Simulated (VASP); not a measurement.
# BN (P6_3mc) in VASP: further runs, part 2 of 2

VASP 6.6.1.

## 3. Single point, LDA

The input, INCAR:

```
ALGO = Normal
EDIFF = 1E-6
ENCUT = 600
GGA = CA
GGA_COMPAT = False
ISIF = 2
ISMEAR = 0
LASPH = True
LCHARG = True
LELF = True
LREAL = False
LVHAR = True
LWAVE = False
NBANDS = 16
NELM = 120
PREC = Accurate
SIGMA = 0.05
```

The input, KPOINTS:

```
k-points
0
Gamma
  12 12 6
```

The input, POSCAR:

```
BN
1.0
    2.3745324019      0.0000000000      0.0000000000
   -1.1872662010      2.0564053822      0.0000000000
    0.0000000000      0.0000000000      4.7148715373
B N
2 2
Direct
    0.6666666667      0.3333333333      1.0266534510
    0.3333333333      0.6666666667      0.5266534510
    0.6666666667      0.3333333333      0.6252912690
    0.3333333333      0.6666666667      0.1252912690
```

Potentials or basis: VASP PAW LDA potentials, release 64 (B, N).

The run is started by

```
cat potpaw_LDA.64/B/POTCAR potpaw_LDA.64/N/POTCAR > POTCAR
mpirun -np 1 vasp_std > vasp.out
```

OUTCAR:

```text
EDIFF = 1E-6
   ENCUT = 600
   GGA = CA
   ISIF = 2
   ISMEAR = 0
   LASPH = True
   LREAL = False
   NELM = 120
   PREC = Accurate

 ion  position               nearest neighbor table
   1  0.667  0.333  0.027-   4 1.45   4 1.45   4 1.45   3 1.89
   2  0.333  0.667  0.527-   3 1.45   3 1.45   3 1.45   4 1.89
   3  0.667  0.333  0.625-   2 1.45   2 1.45   2 1.45   1 1.89
   4  0.333  0.667  0.125-   1 1.45   1 1.45   1 1.45   2 1.89

  LATTYP: Found a hexagonal cell.
 ALAT       =     2.3745324019
 C/A-ratio  =     1.9856000000

  Lattice vectors:

 A1 = (   2.3745324019,   0.0000000000,   0.0000000000)
 A2 = (  -1.1872662010,   2.0564053822,   0.0000000000)
 A3 = (   0.0000000000,   0.0000000000,   4.7148715373)

Analysis of symmetry for initial positions (statically):
=====================================================================
 Subroutine PRICEL returns:
 Original cell was already a primitive cell.

 Routine SETGRP: Setting up the symmetry group for a
 hexagonal supercell.

 Subroutine GETGRP returns: Found 12 space group operations
 (whereof  6 operations were pure point group operations)
 out of a pool of 24 trial point group operations.

The static configuration has the point symmetry C_3v.
 The point group associated with its full space group is C_6v.

Analysis of symmetry for dynamics (positions and initial velocities):
=====================================================================
 Subroutine PRICEL returns:
 Original cell was already a primitive cell.

 Routine SETGRP: Setting up the symmetry group for a
 hexagonal supercell.

 Subroutine GETGRP returns: Found 12 space group operations
 (whereof  6 operations were pure point group operations)
 out of a pool of 24 trial point group operations.

The dynamic configuration has the point symmetry C_3v.
 The point group associated with its full space group is C_6v.

 Subroutine INISYM returns: Found 12 space group operations
 (whereof  6 operations are pure point group operations),
 and found     1 'primitive' translations

----------------------------------------------------------------------------------------

                                     Primitive cell

  volume of cell :      23.0227

  direct lattice vectors                    reciprocal lattice vectors
     2.374532402  0.000000000  0.000000000     0.421135546  0.243142721  0.000000000
    -1.187266201  2.056405382  0.000000000     0.000000000  0.486285442  0.000000000
     0.000000000  0.000000000  4.714871537     0.000000000  0.000000000  0.212094856

  length of vectors
     2.374532402  2.374532402  4.714871537     0.486285442  0.486285442  0.212094856

  position of ions in fractional coordinates (direct lattice)
     0.666666667  0.333333333  0.026653451
     0.333333333  0.666666667  0.526653451
     0.666666667  0.333333333  0.625291269
     0.333333333  0.666666667  0.125291269

  ion indices of the primitive-cell ions
   primitive index   ion index
                 1           1
                 2           2
                 3           3
                 4           4

----------------------------------------------------------------------------------------

 KPOINTS: k-points

Automatic generation of k-mesh.
[... 24 lines left out ...]
  0.083333  0.000000  0.000000      6.000000
  0.166667  0.000000  0.000000      6.000000
  0.250000  0.000000  0.000000      6.000000
  0.333333 -0.000000  0.000000      6.000000
  0.416667  0.000000  0.000000      6.000000
[... 16 lines left out ...]
  0.250000  0.000000  0.166667     12.000000
  0.333333 -0.000000  0.166667     12.000000
 [... further k-points ...]
   k-points           NKPTS =     76   k-points in BZ     NKDIM =     76   number of bands    NBANDS=     16
   number of dos      NEDOS =    301   number of ions     NIONS =      4
   total plane-waves  NPLWV =  16000
   dimension x,y,z NGX =    20 NGY =   20 NGZ =   40
   dimension x,y,z NGXF=    40 NGYF=   40 NGZF=   80
   ions per type =               2   2
   NGX,Y,Z   is equivalent  to a cutoff of  14.00, 14.00, 14.10 a.u.
   NGXF,Y,Z  is equivalent  to a cutoff of  28.00, 28.00, 28.21 a.u.
 SYSTEM =  unknown system
   PREC   = accura    normal or accurate (medium, high low for compatibility)
   ISTART =      0    job   : 0-new  1-cont  2-samecut
   ICHARG =      2    charge: 1-file 2-atom 10-const
   ISPIN  =      1    spin polarized calculation?
   LNONCOLLINEAR =      F non collinear calculations
   LSORBIT =      F    spin-orbit coupling
   LASPH  =      T    aspherical Exc in radial PAW
   ENCUT  =  600.0 eV  44.10 Ry    6.64 a.u.   4.74  4.74  9.42*2*pi/ulx,y,z
   NELM   =    120;   NELMIN=  2; NELMDL= -5     # of ELM steps
   EDIFF  = 0.1E-05   stopping-criterion for ELM
   LREAL  =      F    real-space projection
   EDIFFG = 0.1E-04   stopping-criterion for IOM
   NSW    =      0    number of steps for IOM
   IBRION =     -1    ionic relax: 0-MD 1-quasi-New 2-CG
   NFREE  =      0    steps in history (QN), initial steepest desc. (CG)
   ISIF   =      2    stress and relaxation
   ISYM   =      2    0-nonsym 1-usesym 2-fastsym
   POTIM  = 0.5000    time-step for ionic-motion
   TEBEG  =    0.0;   TEEND  =   0.0 temperature during run
   PSTRESS=    0.0 pullay stress
   NELECT =      16.0000    total number of electrons
   NUPDOWN=      -1.0000    fix difference up-down
   EMIN   =  10.00;   EMAX   =-10.00  energy-range for DOS
   EFERMI =   0.00;   METHOD = LEGACY
   ISMEAR =     0;   SIGMA  =   0.05  broadening in eV -4-tet -1-fermi 0-gaus
   EFERMI_NEDOS =   21; number of points for ismear=-14 and -15
   IALGO  =     38    algorithm
   IMIX   =      4    mixing-type and parameters
     AMIX     =   0.40;   BMIX     =  1.00
     AMIX_MAG =   1.60;   BMIX_MAG =  1.00
  volume/ion in A,a.u.               =       5.76        38.84
  Fermi-wavevector in a.u.,A,eV,Ry     =   1.450093  2.740279 28.609928  2.102770
  Thomas-Fermi vector in A             =   2.567745
   LORBIT       =      0    0 simple, 1 ext, 2 COOP (PROOUT), +10 PAW based schemes
   GGA     = CA    functional components
   LHFCALC =     F    Hartree Fock is set to
   AEXX    =    0.0000 exact exchange contribution
   IVDW    =     0    specifies the selected vdW correction
   LEPSILON=     F    determine dielectric tensor
   LRPA    =     F    only Hartree local field effects (RPA)
 non-spin polarized calculation
 Gauss-broadening in eV      SIGMA  =   0.05
  energy-cutoff  :      600.00
  volume of cell :       23.02
 maximum number of plane-waves:       799
 NGX is ok and might be reduce to    20

 number of electron      16.0000000 magnetization

 Free energy of the ion-electron system (eV)
  ---------------------------------------------------
  ext. energy  EPLUGINS =         0.00000000
  ---------------------------------------------------
  free energy    TOTEN  =       -37.30971270 eV

  energy without entropy =      -37.30971270  energy(sigma->0) =      -37.30971270

 E-fermi :   7.7380     XC(G=0): -13.1550

 val. band max:        7.4454744104   @ k =   0.0000   0.0000   0.0000
 cond. band min:      11.2029061617   @ k =   0.0000   0.0000   0.0000
 fundamental gap:      3.7574317513
 Fermi energy:         7.7379984321

 k-point     1 :       0.0000    0.0000    0.0000
  band No.  band energies     occupation
      1     -12.9762      2.00000
      2     -10.3085      2.00000
      3      -3.3209      2.00000
      4       6.5805      2.00000
      5       6.5805      2.00000
      6       6.7145      2.00000
[... 433 lines left out ...]
      3      -0.7512      2.00000
      4       0.3422      2.00000
      5       0.8332      2.00000
      6       3.9063      2.00000
[... 8 lines left out ...]
     15      24.2960      0.00000
     16      25.2565      0.00000

 [... further k-points ...]

------------------------ aborting loop because EDIFF is reached ----------------------------------------

  FORCE on cell =-STRESS in cart. coord.  units (eV):
  Direction    XX          YY          ZZ          XY          YZ          ZX
  --------------------------------------------------------------------------------------
  -------------------------------------------------------------------------------------
  Total       11.4674918     11.4674918     -7.8935267     -0.0000000      0.0000000      0.0000000
  in kB      798.0357050    798.0357050   -549.3194374     -0.0000000      0.0000000      0.0000000
  external PRESSURE =     348.9173242 kB  Pullay stress =       0.0000000 kB

 VOLUME and BASIS-vectors are now :
 -----------------------------------------------------------------------------
  energy-cutoff  :      600.00
  volume of cell :       23.02
      direct lattice vectors                 reciprocal lattice vectors
     2.374532402  0.000000000  0.000000000     0.421135546  0.243142721  0.000000000
    -1.187266201  2.056405382  0.000000000     0.000000000  0.486285442  0.000000000
     0.000000000  0.000000000  4.714871537     0.000000000  0.000000000  0.212094856

 POSITION                                       TOTAL-FORCE (eV/Angst)
 -----------------------------------------------------------------------------------
      1.18727      0.68547      0.12567        -0.000000     -0.000000     -0.149035
     -0.00000      1.37094      2.48310         0.000000     -0.000000     -0.149035
      1.18727      0.68547      2.94817         0.000000      0.000000      0.149035
     -0.00000      1.37094      0.59073        -0.000000     -0.000000      0.149035
 -----------------------------------------------------------------------------------
    total drift:                               -0.000000     -0.000000      0.000868

  FREE ENERGIE OF THE ION-ELECTRON SYSTEM (eV)
  ---------------------------------------------------
  free  energy   TOTEN  =       -37.3097126994 eV

  energy  without entropy=      -37.3097126994  energy(sigma->0) =      -37.30971270
```

OSZICAR:

```text
N       E                     dE             d eps       ncg     rms          rms(c)
DAV:   1     0.433683725404E+02    0.43368E+02   -0.92066E+03  2432   0.109E+03
DAV:   2    -0.382099949956E+02   -0.81578E+02   -0.75309E+02  3368   0.235E+02
DAV:   3    -0.405748721110E+02   -0.23649E+01   -0.23573E+01  2936   0.367E+01
DAV:   4    -0.405799282893E+02   -0.50562E-02   -0.50559E-02  2856   0.209E+00
DAV:   5    -0.405799424176E+02   -0.14128E-04   -0.14128E-04  2896   0.998E-02    0.108E+01
DAV:   6    -0.377165904450E+02    0.28634E+01   -0.34463E+00  3032   0.164E+01    0.484E+00
DAV:   7    -0.373944636786E+02    0.32213E+00   -0.42841E-01  3304   0.532E+00    0.287E+00
DAV:   8    -0.373122443772E+02    0.82219E-01   -0.14062E-01  3144   0.292E+00    0.337E-01
DAV:   9    -0.373098458185E+02    0.23986E-02   -0.89443E-03  2680   0.868E-01    0.209E-01
DAV:  10    -0.373097131818E+02    0.13264E-03   -0.38002E-04  3232   0.181E-01    0.332E-02
DAV:  11    -0.373097147825E+02   -0.16007E-05   -0.48380E-05  2776   0.589E-02    0.226E-02
DAV:  12    -0.373097126832E+02    0.20993E-05   -0.55725E-06  3008   0.215E-02    0.338E-03
DAV:  13    -0.373097126994E+02   -0.16149E-07   -0.24144E-07  1232   0.484E-03
   1 F= -.37309713E+02 E0= -.37309713E+02  d E =-.890838E-19
```

stdout:

```text
POSCAR found type information on POSCAR B N
 POSCAR found :  2 types and       4 ions
 scaLAPACK will be used
 LDA part: xc-table for (Slater(with rela. corr.)+CA(PZ))
 , standard interpolation
 POSCAR, INCAR and KPOINTS ok, starting setup
 FFT: planning ... GRIDC
 FFT: planning ... GRID_SOFT
 FFT: planning ... GRID
 WAVECAR not read
 entering main loop
```

Run time: 22 s. Hardware: 1 thread of Intel Xeon 8481C, shared host; peak memory 0.14 GiB.

Results:

| Quantity | Value |
| --- | --- |
| Free energy | -37.3097 eV |
| Pressure | 34.9 GPa |
| Largest force | 0.149 eV/Å |
| Band gap on the k mesh | 3.76 eV |

Forces in eV/Å, atoms in the order of the input:
```
B    0.000  0.000 -0.149
B    0.000  0.000 -0.149
N    0.000  0.000  0.149
N    0.000  0.000  0.149
```

Stress tensor (GPa, compression positive):
```
 79.80   0.00   0.00
  0.00  79.80   0.00
  0.00   0.00 -54.93
```

Caveat: the stress differs along the axes, from -55 to 80 GPa.

## 4. Single point, LDA

The input, INCAR:

```
SYSTEM = BN
ALGO     = Normal         ! electronic algorithm
EDIFF    = 1E-6           ! SCF threshold, eV
ENCUT    = 600            ! plane-wave cutoff, eV
GGA      = CA             ! functional
GGA_COMPAT= .FALSE.      
ISIF     = 2              ! what is computed and relaxed
ISMEAR   = 0              ! smearing method
LASPH    = .TRUE.         ! aspherical terms in the spheres
LCHARG   = .TRUE.         ! write CHGCAR
LELF     = .TRUE.         ! ELF
LREAL    = .FALSE.        ! projectors in reciprocal space
LVHAR    = .TRUE.       
LWAVE    = .FALSE.        ! write WAVECAR
NBANDS   = 16             ! bands
NELM     = 120            ! most SCF steps
PREC     = Accurate       ! precision mode
SIGMA    = 0.05           ! smearing width, eV
```

The input, KPOINTS:

```
k-points
0
G
  12 12 6
  0 0 0
```

The input, POSCAR:

```
BN
1.0
    2.4084870044      0.0000000000      0.0000000000
   -1.2042435022      2.0858109305      0.0000000000
    0.0000000000      0.0000000000      4.5828690719
B N
2 2
Direct
    0.6666666667      0.3333333333      1.0356350243
    0.3333333333      0.6666666667      0.5356350243
    0.6666666667      0.3333333333      0.6252912690
    0.3333333333      0.6666666667      0.1252912690
```

The run is started by

```
cat potpaw_LDA.64/B/POTCAR potpaw_LDA.64/N/POTCAR > POTCAR
mpirun -np 1 vasp_std > vasp.out
```

Run time: 26 s. Hardware: 1 thread of Intel Xeon (Emerald Rapids), shared host; peak memory 0.14 GiB.

Results (log left out):

| Item | Value |
| --- | --- |
| Free energy | -37.7314 eV |
| Pressure | 31.0 GPa |
| Largest force | 0.885 eV/Å |
| Band gap on the k mesh | 4.90 eV (least direct gap 5.05 eV) |

Forces on the atoms (eV/Å):
```
B    0.000  0.000 -0.885
B    0.000  0.000 -0.885
N    0.000  0.000  0.885
N    0.000  0.000  0.885
```

Stress tensor (GPa, compression positive):
```
 62.13   0.00   0.00
  0.00  62.13   0.00
  0.00   0.00 -31.25
```

Levels at points of the mesh, in eV from the valence-band top:
```csv
k point,band 5,band 6,band 7,band 8,band 9,band 10,band 11,band 12
"(0.00, 0.00, 0.00)",-1.41,-0.41,-0.41,-0.26,4.90,10.48,10.48,12.40
"(0.50, 0.00, 0.00)",-5.61,-4.70,-3.31,-2.77,6.29,8.27,10.70,10.84
"(0.00, 0.00, 0.50)",-0.94,-0.94,-0.94,-0.94,10.38,10.38,11.36,11.36
"(0.50, 0.00, 0.50)",-4.06,-4.06,-2.93,-2.93,5.41,5.41,10.38,10.38
```

Caveat: the stress differs along the axes, from -31 to 62 GPa.

## 5. Summary

```tsv
cell	gap on the mesh (eV)	pressure (GPa)	largest force (eV/Å)
a = 2.523, b = 2.523, c = 4.175 Å, angles 90.0, 90.0, 120.0°, 4 atoms, atomic positions A	5.27	3.0	1.54
a = 2.375, b = 2.375, c = 4.715 Å, angles 90.0, 90.0, 120.0°, 4 atoms, atomic positions B	3.76	34.9	0.15
a = 2.408, b = 2.408, c = 4.583 Å, angles 90.0, 90.0, 120.0°, 4 atoms, atomic positions C	4.90	31.0	0.88
```

Alike in all rows: task single point; level LDA; potentials or basis VASP PAW LDA potentials, release 64 (B, N); no spin polarisation; k mesh 12 × 12 × 6; cutoff (eV) 600; smearing gaussian 0.05 eV.

Caveats: the cell stands under pressure (at least some runs); forces of over 1 eV/Å act on the atoms, so gaps and moduli don't describe the material at rest (at least some runs); the stress differs along the axes, from -55 to 80 GPa (at least some runs); the stress differs along the axes, from -31 to 62 GPa (at least some runs).

Total energies depend on the potentials used, so only differences within one code and one set of settings carry meaning.
